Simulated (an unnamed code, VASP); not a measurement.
## Zr3H2: VASP beside the unnamed code

```
CELL_PARAMETERS angstrom
5.94019 0.00000 0.00000
-2.97010 5.14436 0.00000
0.00000 0.00000 2.97003
ATOMIC_POSITIONS crystal
Zr 0.50000 0.00000 0.50000
Zr 0.00000 0.50000 0.50000
Zr 0.50000 0.50000 0.50000
H 0.66667 0.33333 0.00000
H 0.33333 0.66667 0.00000
```

Alike in both runs: task relaxation of cell and atoms; functional PBE; k mesh 6 × 6 × 12; occupations gaussian, width 0.1 eV; no spin polarisation.

```csv
,VASP,unnamed code
version,VASP 6.6.1,unnamed code
potentials or method,"VASP PAW PBE potentials, release 64 (Zr_sv, H)","scalar-relativistic, plane waves, PAW"
plane-wave cutoff (eV),600,420
valence electrons in the cell,38,38
```

```tsv
	VASP	unnamed code	unnamed code less VASP
gap on the k mesh at the Fermi level, each at its own relaxed structure (eV)	none	none	-
relaxed volume (Å³/atom)	18.13	18.12	-0.006
relaxed length of the cell vector where the two differ most in proportion (Å)	2.952	2.952	-0.0005
```

A gap of «none» marks a metal or a gap that the smearing closes.

Run times:

|  | VASP | unnamed code |
| --- | --- | --- |
| wall time | not given | 23 s |
| run on | 1 core | 1 thread |
| processor | virtual AMD Turin | Arm Neoverse V2 |
| launch command | `mpirun -np 1 vasp_std > vasp.out` | `dft run input.yaml --threads 1 --pin off --max-ram 2560MiB --backend cpu --events-out ev --progress --plain --runs-dir out` |

Each run was timed once on a host shared with other jobs, which can slow it. The unnamed code's time covers its whole relaxation, of 4 steps. The unnamed code was a development build. These times show the scale of the cost.
